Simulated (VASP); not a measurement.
Crystal: ErBe.

```
Er Be
1.0
     3.08060    0.00000    0.00000
    -1.54030    2.66788    0.00000
     0.00000    0.00000    4.92904
Er Be
1 1
Direct
  0.33333 0.66667 0.50000
  0.00000 0.00000 0.00000
```

The cell was generated, and may not be a known phase.

| Property | Result |
| --- | --- |
| Program | VASP 6.6.1 |
| Task | relaxation of cell and atoms |
| Functional | PBE |
| Potentials or basis | VASP PAW PBE potentials, release 64 (Er_3, Be), 4f in core |
| Cutoff | 600 eV |
| k mesh | 7 × 7 × 4 |
| Occupations | gaussian, width 0.2 eV |
| Spin | no spin polarisation |

At the start: pressure 0.8 GPa; volume 20.26 Å³/atom.

Question: How do energy, volume and symmetry change on relaxing?

Answer: Over 12 steps the energy falls by 160.8 meV/atom and the volume is 22.04 Å³/atom (+8.8 %); space group P-6m2 (No. 187, to 0.1 Å) before and after.

The path:
| step | energy change (eV) | largest force (eV/Å) | pressure (GPa) | volume (Å³) |
| --- | --- | --- | --- | --- |
| 1 | 0.0000 | 0.0000 | 0.77 | 40.51 |
| 2 | -0.1761 | 0.0000 | 0.48 | 40.98 |
| 3 | -0.2638 | 0.0000 | 1.00 | 41.23 |
| 4 | -0.2763 | 0.0000 | 1.63 | 41.26 |
| 5 | -0.2772 | 0.0000 | 2.14 | 41.25 |
| 6 | -0.2751 | 0.0000 | 3.25 | 41.17 |
| 7 | -0.2680 | 0.0000 | 4.94 | 40.70 |
| 8 | -0.2479 | 0.0000 | -3.53 | 48.03 |
| 9 | -0.3082 | 0.0000 | 0.54 | 43.86 |
| 10 | -0.3083 | 0.0000 | 0.63 | 43.77 |
| 11 | -0.3185 | 0.0000 | 0.30 | 43.94 |
| 12 | -0.3216 | 0.0000 | 0.00 | 44.08 |

Final structure:
```yaml
crystal:
  lattice:
    - [3.62805, 0.00000, 0.00000]
    - [-1.81403, 3.14199, 0.00000]
    - [0.00000, 0.00000, 3.86704]
  atoms:
    - { symbol: Er, position: [0.33333, 0.66667, 0.50000] }
    - { symbol: Be, position: [0.00000, 0.00000, 0.00000] }
```

Caveat: a cell axis changed by over 15 % at a fixed basis, so the end point is rough.

Time and hardware: the PBE cell relaxation behind this (2 atoms in its input) took 66 s (wall time) on one MPI rank of Intel Xeon Platinum 8559C (Emerald Rapids). Command: `mpirun -np 1 vasp_std > vasp.out`. The host was shared with other jobs.
